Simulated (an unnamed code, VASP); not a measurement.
## LiH: VASP beside the unnamed code

```
Li H
1.0
     0.00000    2.02308    2.02308
     2.02308    0.00000    2.02308
     2.02308    2.02308    0.00000
Li H
1 1
Direct
  0.00000 0.00000 0.00000
  0.50000 0.50000 0.50000
```

Alike in both runs: task single point; functional PBEsol; k mesh 11 × 11 × 11; occupations fermi-dirac, width 0.05 eV; no spin polarisation.

|  | VASP | unnamed code |
| --- | --- | --- |
| version | VASP 6.6.1 | unnamed code |
| potentials or method | VASP PAW PBE potentials, release 64 (Li_sv, H) | unnamed-code PAW |
| plane-wave cutoff (eV) | 750 | 420 |
| valence electrons in the cell | 4 | 4 |

```csv
,VASP,unnamed code,unnamed code less VASP
gap on the k mesh at the Fermi level (eV),2.96,2.96,-0.001
least direct gap on the mesh (eV),2.96,2.96,-0.001
pressure (GPa),-1.8,-1.7,+0.09
```

VASP's potentials were made for PBE, not for PBEsol.

Noted on the unnamed code's run: odd divisions of the mesh miss points on the zone boundary, where band edges often lie, so the gap on the mesh can be too wide.

Run times:

|  | VASP | unnamed code |
| --- | --- | --- |
| wall time | not given | 0.74 s |
| run on | 1 core | 1 thread |
| processor | Intel Xeon 8259CL | Intel Xeon at 2.3 GHz |
| launch command | `mpirun -np 1 vasp_std > vasp.out` | `dft run input.yaml --threads 1 --pin off --max-ram 3584MiB --backend cpu --events-out ev --progress --plain --runs-dir out` |

Each run was timed once on a shared host, so it is rough. A time includes anything else that the run computed. The unnamed code was a development build.
